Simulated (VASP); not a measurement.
Wanted: the native input for a VASP 6.6.1 run.

```yaml
Task: single point
Functional: PBEsol
Potentials_or_basis: VASP PAW PBE potentials, release 64 (Cd, Se)
Cutoff: 520 eV
k_mesh: 10 × 10 × 10
Occupations: gaussian, width 0.05 eV
Spin: no spin polarisation
Dipole_correction: no
Further_INCAR_settings: ALGO = Normal; EDIFF = 1e-06; NBANDS = 16
```

The structure of CdSe lies in POSCAR:

```
CdSe
1.0
   -0.1114639971      2.7371786459      3.0413096065
    3.0413096065     -0.1114639971      3.0413096065
    2.9298456094      2.6257146488      0.0000000000
Cd Se
1 1
Direct
    0.0000000000      0.0000000000      0.0000000000
    0.7500000000      0.7500000000      0.7500000000
```

This cell differs from its parent crystal: engineering shear strain xz -0.0733, normal strain along z -0.1000.

These files were run (other wordings do the same):

INCAR

```
SYSTEM = CdSe
PREC = Accurate
ENCUT = 520
EDIFF = 1E-6
ISMEAR = 0
SIGMA = 0.05
LREAL = .FALSE.
LASPH = .TRUE.
NELM = 60
ALGO = Normal
ISIF = 2
LWAVE = .FALSE.
LCHARG = .FALSE.
GGA = PS
NBANDS = 16
```

KPOINTS

```
regular mesh
0
G
  10 10 10
  0 0 0
```

Potentials or basis: VASP PAW PBE potentials, release 64 (Cd, Se).

Command:

```bash
$ cat potpaw_PBE.64/Cd/POTCAR potpaw_PBE.64/Se/POTCAR > POTCAR
$ mpirun -np 1 vasp_std > vasp.out
```

It gave:

```json
{"Pressure": "7.8 GPa", "Largest force": "0.847 eV/Å", "Band gap on the k mesh": "0.39 eV"}
```

Caveat: the cell differs from its parent crystal (engineering shear strain xz -0.0733, normal strain along z -0.1000); the cell stands under pressure; semilocal functionals underestimate gaps, and a narrow one can read as zero; the PAW data sets were made with another functional, which shifts forces and pressure a little.

It took 100 s on 1 thread of AMD EPYC 9R45 96-Core Processor (Zen 5) (shared host), peak memory 0.33 GiB.
